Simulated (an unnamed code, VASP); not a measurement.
**One calculation of Ta2N, two programs**

Contents of INCAR:

```
ALGO = Normal
EDIFF = 1E-7
ENCUT = 520
GGA = PS
ISIF = 2
ISMEAR = 0
LASPH = True
LCHARG = False
LREAL = False
LWAVE = False
NBANDS = 20
NELM = 80
PREC = Accurate
SIGMA = 0.15
```

KPOINTS

```
k-points
0
Gamma
  18 18 10
```

The input POSCAR:

```
Ta2N
1.0
    3.1386271262      0.0000000000      0.0000000000
   -1.5693135631      2.7181308243      0.0000000000
    0.0000000000      0.0000000000      4.9185348182
Ta N
2 1
Direct
    0.6666666667      0.3333333333      0.7463700642
    0.3333333333      0.6666666667      0.2536299358
    0.0000000000      0.0000000000      0.0000000000
```

Input for the unnamed code:

```yaml
crystal:
  lattice:
    - [3.1386271262, 0.0, 0.0]
    - [-1.5693135631, 2.7181308243, 0.0]
    - [0.0, 0.0, 4.9185348182]
  atoms:
    - { symbol: Ta, position: [0.6666666667, 0.3333333333, 0.7463700642] }
    - { symbol: Ta, position: [0.3333333333, 0.6666666667, 0.2536299358] }
    - { symbol: "N", position: [0.0, 0.0, 0.0] }
basis:
  ecutwfc: 520.0
kpoints:
  mp_grid: { grid: [18, 18, 10] }
hamiltonian:
  xc: pbesol
  pseudopotentials: { kind: paw, paw: { folder: soft_1 } }
scf:
  occupations: { method: gaussian, width: 0.15 }
output:
  forces: true
  stress: true
  eigenvalues: true
```

Alike in both runs: task single point; functional PBEsol; k mesh 18 × 18 × 10; occupations gaussian, width 0.15 eV; no spin polarisation.

|  | VASP | unnamed code |
| --- | --- | --- |
| version | VASP 6.6.1 | unnamed code |
| potentials or method | VASP PAW PBE potentials, release 64 (Ta_pv, N) | scalar-relativistic, plane waves, PAW |
| plane-wave cutoff (eV) | 520 | 520 |
| valence electrons in the cell | 27 | 31 |

The unnamed code gave:

```
gap on the k mesh at the Fermi level (eV)                     : none
pressure (GPa)                                                : -15.5
traceless stress, the component that is largest in VASP (GPa) : -0.11
rms of the force components (eV/Å)                            : 0.155
```

Task: Which values does VASP return?

Result: gap on the k mesh at the Fermi level (eV): none; pressure (GPa): -15.1; traceless stress, the component that is largest in VASP (GPa): -0.20; rms of the force components (eV/Å): 0.134.

VASP's potentials were made for PBE, not for PBEsol, and the unnamed code warns of the same on its side. Atom by atom the forces differ by 0.021 eV/Å (rms over components). A gap of «none» marks a metal or a gap that the smearing closes. VASP's potentials hold 27 valence electrons a cell and the unnamed code's 31, so a difference there can come from the potentials and not from the codes.

Spin-orbit coupling is off throughout.

How long it took:

|  | unnamed code | VASP |
| --- | --- | --- |
| wall time | 4.7 s | not given |
| run on | 2 threads | 1 core |
| processor | Intel Xeon 6975P-C (Granite Rapids) | Intel Xeon 6975P-C (Granite Rapids) |
| launch command | `dft run input.yaml --threads 2 --pin off --max-ram 4096MiB --backend cpu --events-out ev --progress --plain --runs-dir out` | `mpirun -np 1 vasp_std > vasp.out` |

Each time is that of a single run on a shared host, so it is rough. A time includes anything else that the run computed. The unnamed code was a development build. These times show the scale of the cost.
